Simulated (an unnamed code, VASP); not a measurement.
**Al3InAs4 in VASP and in the unnamed code**

File INCAR:

```
SYSTEM = Al3InAs4
PREC = Accurate
ENCUT = 600
EDIFF = 1E-6
ISMEAR = 0
SIGMA = 0.1
LREAL = .False.
LASPH = .True.
NELM = 100
ALGO = Normal
ISIF = 3
LWAVE = .False.
LCHARG = .False.
GGA = PE
IBRION = 2
NSW = 90
EDIFFG = -0.04
```

File KPOINTS:

```
regular mesh
0
Gamma
  4 4 2
  0 0 0
```

File POSCAR:

```
Al3InAs4
1.0
    3.9005255000      0.0000000000      0.0000000000
    0.0000000000      3.9005255000      0.0000000000
    0.0000000000      0.0000000000     11.0323521300
Al In As
3 1 4
Direct
    0.5000000000      0.5000000000      0.2500000000
    0.0000000000      0.0000000000      0.5000000000
    0.5000000000      0.5000000000      0.7500000000
    0.0000000000      0.0000000000      0.0000000000
    0.5000000000      0.0000000000      0.1250000000
    0.0000000000      0.5000000000      0.3750000000
    0.5000000000      0.0000000000      0.6250000000
    0.0000000000      0.5000000000      0.8750000000
```

Input for the unnamed code:

```yaml
crystal:
  lattice:
    - [3.9005255, 0.0, 0.0]
    - [0.0, 3.9005255, 0.0]
    - [0.0, 0.0, 11.03235213]
  atoms:
    - { symbol: Al, position: [0.5, 0.5, 0.25] }
    - { symbol: Al, position: [0.0, 0.0, 0.5] }
    - { symbol: Al, position: [0.5, 0.5, 0.75] }
    - { symbol: In, position: [0.0, 0.0, 0.0] }
    - { symbol: As, position: [0.5, 0.0, 0.125] }
    - { symbol: As, position: [0.0, 0.5, 0.375] }
    - { symbol: As, position: [0.5, 0.0, 0.625] }
    - { symbol: As, position: [0.0, 0.5, 0.875] }
basis:
  ecutwfc: 420
kpoints:
  mp_grid: { grid: [4, 4, 2] }
hamiltonian:
  xc: pbe
scf:
  occupations: { method: gaussian, width: 0.1 }
  lower_state_search: "off"
output:
  forces: true
  stress: true
  eigenvalues: true
relax:
  adjacent_minimum: "off"
  f_tol: 0.04
  max_steps: 70
  cell: { stress_tol: 0.4 }
```

Alike in both runs: task relaxation of cell and atoms; functional PBE; k mesh 4 × 4 × 2; occupations gaussian, width 0.1 eV; no spin polarisation.

```csv
,VASP,unnamed code
version,VASP 6.6.1,unnamed code
potentials or method,"VASP PAW PBE potentials, release 64 (Al, In_d, As), cutoff 600 eV","scalar-relativistic, plane waves, PAW"
valence electrons in the cell,42,82
```

VASP gave:

| Property | Result |
| --- | --- |
| gap on the k mesh at the Fermi level, each at its own relaxed structure (eV) | 1.03 |
| relaxed volume (Å³/atom) | 24.96 |
| relaxed length of the cell vector where the two differ most in proportion (Å) | 4.152 |

Q: What did the unnamed code give for the same quantities?

A: gap on the k mesh at the Fermi level, each at its own relaxed structure (eV): 1.06; relaxed volume (Å³/atom): 24.84; relaxed length of the cell vector where the two differ most in proportion (Å): 4.142.

VASP's potentials hold 42 valence electrons a cell and the unnamed code's 82, so a difference there can come from the potentials and not from the codes.

Noted on VASP's run: the volume moved by over 15 %.

Run times:

|  | VASP | unnamed code |
| --- | --- | --- |
| wall time | not given | 86 s |
| run on | 1 core | 1 thread |
| processor | AMD EPYC 9R45 (Zen 5) | Intel Xeon at 2.5 GHz (Skylake/Cascade Lake) |
| launch command | `mpirun -np 1 vasp_std > vasp.out` | `dft run input.yaml --threads 1 --pin off --max-ram 2560MiB --backend cpu --events-out ev --progress --plain --runs-dir out` |

Each time is that of a single run on a host shared with other jobs, which can slow it. The unnamed code's time covers its whole relaxation, of 5 steps. The unnamed code was a development build. These times show the scale of the cost.
